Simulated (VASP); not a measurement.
# WS2 in VASP: a series of runs

WS2 is run at these levels: PBE; tasks: single point.

Everything below comes from runs of VASP 6.6.1. Logs are shortened: lines on timing, memory, paths and dates and some standing lists are left out, and cuts for length are marked.

## Step 1: The cell of the first run

The typed cell holds 6 atoms: a = 3.060 Å, b = 3.175 Å, c = 15.024 Å, α = 90.00°, β = 90.00°, γ = 118.76°.

## Step 2: Single point, PBE

File INCAR:

```
PREC = Accurate
ENCUT = 520
EDIFF = 1E-6
ISMEAR = 0
SIGMA = 0.02
LREAL = F
LASPH = T
NELM = 100
ALGO = Normal
ISIF = 2
LWAVE = F
LCHARG = T
GGA = PE
LELF = T
LVHAR = T
NBANDS = 35
```

File KPOINTS:

```
regular mesh
0
Gamma
  12 12 2
```

File POSCAR:

```
WS2
1.0
    3.0602638552      0.0013433496      0.0000000000
   -1.5289079603      2.7831731275      0.0000000000
    0.0000000000      0.0000000000     15.0235675846
W S
2 4
Direct
    0.3349100699      0.6699401835      0.2500000000
    0.6650899301      0.3300598165      0.7500000000
    0.3343223215      0.6687379007      0.6442489774
    0.6656776785      0.3312620993      0.1442489774
    0.3343223215      0.6687379007      0.8557510226
    0.6656776785      0.3312620993      0.3557510226
```

Potentials or basis: VASP PAW PBE potentials, release 64 (W_sv, S).

Command:

```console
> cat potpaw_PBE.64/W_sv/POTCAR potpaw_PBE.64/S/POTCAR > POTCAR
> mpirun -np 1 vasp_std > vasp.out
```

OUTCAR:

```text
PREC = Accurate
   ENCUT = 520
   EDIFF = 1E-6
   ISMEAR = 0
   LREAL = F
   LASPH = T
   NELM = 100
   ISIF = 2
   GGA = PE

 ion  position               nearest neighbor table
   1  0.335  0.670  0.250-   4 2.40   6 2.40   4 2.40   6 2.40   4 2.43   6 2.43
   2  0.665  0.330  0.750-   3 2.40   5 2.40   3 2.40   5 2.40   3 2.43   5 2.43
   3  0.334  0.669  0.644-   2 2.40   2 2.40   2 2.43
   4  0.666  0.331  0.144-   1 2.40   1 2.40   1 2.43
   5  0.334  0.669  0.856-   2 2.40   2 2.40   2 2.43
   6  0.666  0.331  0.356-   1 2.40   1 2.40   1 2.43

  LATTYP: Found a simple monoclinic cell.
 ALAT       =     3.0602641500
 B/A-ratio  =     4.9092388265
 C/A-ratio  =     1.0376458489
 COS(beta)  =    -0.4810896996

  Lattice vectors:

 A1 = (   3.0602638552,   0.0013433496,   0.0000000000)
 A2 = (   0.0000000000,   0.0000000000, -15.0235675846)
 A3 = (  -1.5289079603,   2.7831731275,   0.0000000000)

Analysis of symmetry for initial positions (statically):
=====================================================================
 Subroutine PRICEL returns:
 Original cell was already a primitive cell.

 Routine SETGRP: Setting up the symmetry group for a
 simple monoclinic supercell.

 Subroutine GETGRP returns: Found  4 space group operations
 (whereof  2 operations were pure point group operations)
 out of a pool of  4 trial point group operations.

The static configuration has the point symmetry S_2 .
 The point group associated with its full space group is C_2h.

Analysis of symmetry for dynamics (positions and initial velocities):
=====================================================================
 Subroutine PRICEL returns:
 Original cell was already a primitive cell.

 Routine SETGRP: Setting up the symmetry group for a
 simple monoclinic supercell.

 Subroutine GETGRP returns: Found  4 space group operations
 (whereof  2 operations were pure point group operations)
 out of a pool of  4 trial point group operations.

The dynamic configuration has the point symmetry S_2 .
 The point group associated with its full space group is C_2h.

 Subroutine INISYM returns: Found  4 space group operations
 (whereof  2 operations are pure point group operations),
 and found     1 'primitive' translations

----------------------------------------------------------------------------------------

                                     Primitive cell

  volume of cell :     127.9902

  direct lattice vectors                    reciprocal lattice vectors
     3.060263855  0.001343350  0.000000000     0.326690431  0.179464078  0.000000000
    -1.528907960  2.783173128  0.000000000    -0.000157683  0.359215497  0.000000000
     0.000000000  0.000000000 15.023567585     0.000000000  0.000000000  0.066562086

  length of vectors
     3.060264150  3.175470392 15.023567585     0.372738505  0.359215531  0.066562086

  position of ions in fractional coordinates (direct lattice)
     0.334910070  0.669940184  0.250000000
     0.665089930  0.330059816  0.750000000
     0.334322321  0.668737901  0.644248977
     0.665677679  0.331262099  0.144248977
     0.334322321  0.668737901  0.855751023
     0.665677679  0.331262099  0.355751023

  ion indices of the primitive-cell ions
   primitive index   ion index
                 1           1
                 2           2
                 3           3
                 4           4
                 5           5
                 6           6

----------------------------------------------------------------------------------------

 KPOINTS: regular mesh

Automatic generation of k-mesh.
 Grid dimensions read from file:
 generate k-points for:   12   12    2

 Generating k-lattice:

  Cartesian coordinates                     Fractional coordinates (reciprocal lattice)
     0.027224203  0.014955340  0.000000000     0.083333333  0.000000000  0.000000000
    -0.000013140  0.029934625  0.000000000     0.000000000  0.083333333  0.000000000
     0.000000000  0.000000000  0.033281043     0.000000000  0.000000000  0.500000000

  Length of vectors
     0.031061542  0.029934628  0.033281043

  Shift w.r.t. Gamma in fractional coordinates (k-lattice)
     0.000000000  0.000000000  0.000000000

 Subroutine IBZKPT returns following result:
 ===========================================

 Found    148 irreducible k-points:

 Following reciprocal coordinates:
            Coordinates               Weight
  0.000000  0.000000  0.000000      1.000000
  0.083333  0.000000  0.000000      2.000000
  0.166667  0.000000  0.000000      2.000000
  0.250000  0.000000  0.000000      2.000000
  0.333333  0.000000  0.000000      2.000000
  0.416667  0.000000  0.000000      2.000000
[... 16 lines left out ...]
  0.250000  0.166667  0.000000      2.000000
  0.333333  0.166667  0.000000      2.000000
 [... further k-points ...]
   k-points           NKPTS =    148   k-points in BZ     NKDIM =    148   number of bands    NBANDS=     35
   number of dos      NEDOS =    301   number of ions     NIONS =      6
   total plane-waves  NPLWV =  64512
   dimension x,y,z NGX =    24 NGY =   24 NGZ =  112
   dimension x,y,z NGXF=    48 NGYF=   48 NGZF=  224
   ions per type =               2   4
   NGX,Y,Z   is equivalent  to a cutoff of  13.04, 12.56, 12.39 a.u.
   NGXF,Y,Z  is equivalent  to a cutoff of  26.08, 25.13, 24.79 a.u.
 SYSTEM =  unknown system
   PREC   = accura    normal or accurate (medium, high low for compatibility)
   ISTART =      0    job   : 0-new  1-cont  2-samecut
   ICHARG =      2    charge: 1-file 2-atom 10-const
   ISPIN  =      1    spin polarized calculation?
   LNONCOLLINEAR =      F non collinear calculations
   LSORBIT =      F    spin-orbit coupling
   LASPH  =      T    aspherical Exc in radial PAW
   ENCUT  =  520.0 eV  38.22 Ry    6.18 a.u.   5.69  5.90 27.93*2*pi/ulx,y,z
   NELM   =    100;   NELMIN=  2; NELMDL= -5     # of ELM steps
   EDIFF  = 0.1E-05   stopping-criterion for ELM
   LREAL  =      F    real-space projection
   EDIFFG = 0.1E-04   stopping-criterion for IOM
   NSW    =      0    number of steps for IOM
   IBRION =     -1    ionic relax: 0-MD 1-quasi-New 2-CG
   NFREE  =      0    steps in history (QN), initial steepest desc. (CG)
   ISIF   =      2    stress and relaxation
   ISYM   =      2    0-nonsym 1-usesym 2-fastsym
   POTIM  = 0.5000    time-step for ionic-motion
   TEBEG  =    0.0;   TEEND  =   0.0 temperature during run
   PSTRESS=    0.0 pullay stress
   NELECT =      52.0000    total number of electrons
   NUPDOWN=      -1.0000    fix difference up-down
   EMIN   =  10.00;   EMAX   =-10.00  energy-range for DOS
   EFERMI =   0.00;   METHOD = LEGACY
   ISMEAR =     0;   SIGMA  =   0.02  broadening in eV -4-tet -1-fermi 0-gaus
   EFERMI_NEDOS =   21; number of points for ismear=-14 and -15
   IALGO  =     38    algorithm
   IMIX   =      4    mixing-type and parameters
     AMIX     =   0.40;   BMIX     =  1.00
     AMIX_MAG =   1.60;   BMIX_MAG =  1.00
  volume/ion in A,a.u.               =      21.33       143.95
  Fermi-wavevector in a.u.,A,eV,Ry     =   1.212505  2.291303 20.002865  1.470169
  Thomas-Fermi vector in A             =   2.347987
   LORBIT       =      0    0 simple, 1 ext, 2 COOP (PROOUT), +10 PAW based schemes
   GGA     = PE    functional components
   LHFCALC =     F    Hartree Fock is set to
   AEXX    =    0.0000 exact exchange contribution
   IVDW    =     0    specifies the selected vdW correction
   LEPSILON=     F    determine dielectric tensor
   LRPA    =     F    only Hartree local field effects (RPA)
 non-spin polarized calculation
 Gauss-broadening in eV      SIGMA  =   0.02
  energy-cutoff  :      520.00
  volume of cell :      127.99
 maximum number of plane-waves:      3508
   NGX = 11   NGY = 11   NGZ = 55

 number of electron      51.9999998 magnetization

 Free energy of the ion-electron system (eV)
  ---------------------------------------------------
  ext. energy  EPLUGINS =         0.00000000
  ---------------------------------------------------
  free energy    TOTEN  =       -47.22644992 eV

  energy without entropy =      -47.22644992  energy(sigma->0) =      -47.22644992

 E-fermi :   4.9986     XC(G=0):  -9.5812

 val. band max:        4.7754835131   @ k =   0.3333   0.3333   0.0000
 cond. band min:       6.4999204199   @ k =  -0.3333   0.1667   0.0000
 fundamental gap:      1.7244369068
 Fermi energy:         4.9986104398

 k-point     1 :       0.0000    0.0000    0.0000
  band No.  band energies     occupation
      1     -69.2344      2.00000
      2     -69.2344      2.00000
      3     -33.5041      2.00000
      4     -33.5041      2.00000
      5     -33.3470      2.00000
      6     -33.3470      2.00000
[... 27 lines left out ...]
     34       8.1043      0.00000
     35       9.9975      0.00000

 k-point     2 :       0.0833    0.0000    0.0000
  band No.  band energies     occupation
      1     -69.2328      2.00000
      2     -69.2328      2.00000
      3     -33.4990      2.00000
      4     -33.4990      2.00000
      5     -33.3571      2.00000
      6     -33.3571      2.00000
[... 27 lines left out ...]
     34       7.9293      0.00000
     35      10.4560      0.00000

 k-point     3 :       0.1667    0.0000    0.0000
  band No.  band energies     occupation
      1     -69.2286      2.00000
      2     -69.2286      2.00000
      3     -33.4851      2.00000
      4     -33.4851      2.00000
      5     -33.3969      2.00000
      6     -33.3969      2.00000
[... 27 lines left out ...]
     34       8.4145      0.00000
     35      11.1131      0.00000
[... 723 lines left out ...]
 k-point    23 :       0.2500    0.1667    0.0000
  band No.  band energies     occupation
      1     -69.2170      2.00000
      2     -69.2170      2.00000
      3     -33.5822      2.00000
      4     -33.5822      2.00000
      5     -33.4444      2.00000
      6     -33.4444      2.00000
[... 27 lines left out ...]
     34       9.7028      0.00000
     35      12.0689      0.00000

 k-point    24 :       0.3333    0.1667    0.0000
  band No.  band energies     occupation
      1     -69.2129      2.00000
      2     -69.2129      2.00000
      3     -33.6241      2.00000
      4     -33.6241      2.00000
      5     -33.4579      2.00000
      6     -33.4579      2.00000
[... 27 lines left out ...]
     34       9.7457      0.00000
     35      11.1400      0.00000

 [... further k-points ...]
[... 5 lines left out ...]
  --------------------------------------------------------------------------------------
  -------------------------------------------------------------------------------------
  Total        6.9421823     -0.0543365     -0.0229552     -0.0545010      0.0000000      0.0000000
  in kB       86.9019875     -0.6801829     -0.2873525     -0.6822410      0.0000000      0.0000000
  external PRESSURE =      28.6448174 kB  Pullay stress =       0.0000000 kB

 VOLUME and BASIS-vectors are now :
 -----------------------------------------------------------------------------
  energy-cutoff  :      520.00
  volume of cell :      127.99
      direct lattice vectors                 reciprocal lattice vectors
     3.060263855  0.001343350  0.000000000     0.326690431  0.179464078  0.000000000
    -1.528907960  2.783173128  0.000000000    -0.000157683  0.359215497  0.000000000
     0.000000000  0.000000000 15.023567585     0.000000000  0.000000000  0.066562086

 POSITION                                       TOTAL-FORCE (eV/Angst)
 -----------------------------------------------------------------------------------
      0.00064      1.86501      3.75589         0.000041      0.000211      0.000000
      1.53072      0.91951     11.26768        -0.000041     -0.000211      0.000000
      0.00068      1.86166      9.67892        -0.000016      0.000083     -0.004344
      1.53068      0.92285      2.16713         0.000016     -0.000083     -0.004344
      0.00068      1.86166     12.85643        -0.000016      0.000083      0.004344
      1.53068      0.92285      5.34465         0.000016     -0.000083      0.004344
 -----------------------------------------------------------------------------------
    total drift:                                0.000000      0.000000     -0.000000

  FREE ENERGIE OF THE ION-ELECTRON SYSTEM (eV)
  ---------------------------------------------------
  free  energy   TOTEN  =       -47.2264499169 eV

  energy  without entropy=      -47.2264499169  energy(sigma->0) =      -47.22644992
```

Wall time 4.5 min (1 thread of AMD EPYC 9R45 (Zen 5), shared host); peak memory 0.58 GiB.

Results:

- Free energy: -47.2264 eV
- Pressure: 2.9 GPa
- Largest force: 0.004 eV/Å
- Band gap on the k mesh: 1.72 eV (least direct gap 2.02 eV)

Forces on the atoms (eV/Å):
```
W    0.000  0.000  0.000
W    0.000  0.000  0.000
S    0.000  0.000 -0.004
S    0.000  0.000 -0.004
S    0.000  0.000  0.004
S    0.000  0.000  0.004
```

Stress tensor (GPa, compression positive):
```
 8.69 -0.07  0.00
-0.07 -0.07  0.00
 0.00  0.00 -0.03
```

Caveat: the stress differs along the axes, from -0 to 9 GPa; spin-orbit coupling is left out, which moves the levels of the heavy elements; this functional lacks dispersion, which binds layers or chains, so the pressure and a relaxed spacing across them are unreliable.

## Step 3: Single point, PBE (uniaxial strain along a: -4.0 %)

File INCAR:

```
  ALGO = Normal
  EDIFF = 1E-6
  ENCUT = 520
  GGA = PE
  ISIF = 2
  ISMEAR = 0
  LASPH = True
  LCHARG = False
  LREAL = False
  LWAVE = False
  NBANDS = 35
  NELM = 60
  PREC = Accurate
  SIGMA = 0.02
```

File KPOINTS:

```
k-points
0
Gamma
  12 12 2
```

File POSCAR:

```
WS2
1.0
    3.0602641500      0.0000000000      0.0000000000
   -1.5301320750      2.7883012096      0.0000000000
    0.0000000000      0.0000000000     15.0199988409
W S
2 4
Direct
    0.3341734021      0.6684032528      0.2500000000
    0.6658265979      0.3315967472      0.7500000000
    0.3338031283      0.6676482233      0.6443154370
    0.6661968717      0.3323517767      0.1443154370
    0.3338031283      0.6676482233      0.8556845630
    0.6661968717      0.3323517767      0.3556845630
```

Potentials or basis: VASP PAW PBE potentials, release 64 (W_sv, S).

Command:

```console
> cat potpaw_PBE.64/W_sv/POTCAR potpaw_PBE.64/S/POTCAR > POTCAR
> mpirun -np 1 vasp_std > vasp.out
```

Wall time 4.4 min (1 thread of AMD EPYC 9R45 (Zen 5), shared host); peak memory 0.58 GiB.

It converged, with:

* Free energy: -47.2250 eV
* Pressure: 2.8 GPa
* Largest force: 0.161 eV/Å
* Band gap on the k mesh: 1.74 eV (least direct gap 2.00 eV)

Forces in eV/Å, atoms in the order of the input:
```
W    0.003  0.161  0.000
W   -0.003 -0.161  0.000
S    0.002  0.080 -0.019
S   -0.002 -0.080 -0.019
S    0.002  0.080  0.019
S   -0.002 -0.080  0.019
```

Stress tensor (GPa, compression positive):
```
 8.78  0.00  0.00
 0.00 -0.44  0.00
 0.00  0.00  0.08
```

Levels at points of the mesh, in eV from the valence-band top:
```tsv
k point	band 24	band 25	band 26	band 27	band 28	band 29
(0.00, 0.00, 0.00)	-1.34	-0.48	-0.07	2.75	2.75	2.79
(0.50, 0.00, 0.00)	-1.35	-0.93	-0.92	2.90	2.90	3.44
(0.50, 0.50, 0.00)	-1.35	-0.93	-0.92	2.90	2.90	3.44
(0.00, 0.50, 0.00)	-1.18	-0.82	-0.81	2.99	3.00	3.32
(0.00, 0.00, 0.50)	-1.34	-0.25	-0.25	2.75	2.75	2.80
(0.50, 0.00, 0.50)	-1.36	-0.93	-0.93	2.90	2.90	3.49
(0.50, 0.50, 0.50)	-1.36	-0.93	-0.93	2.90	2.90	3.49
(0.00, 0.50, 0.50)	-1.18	-0.82	-0.82	2.99	2.99	3.35
```

Caveat: the cell differs from its parent crystal (uniaxial strain along a: -4.0 %); the stress differs along the axes, from -0 to 9 GPa; spin-orbit coupling is left out, which moves the levels of the heavy elements.

[end of part 1 of 2]
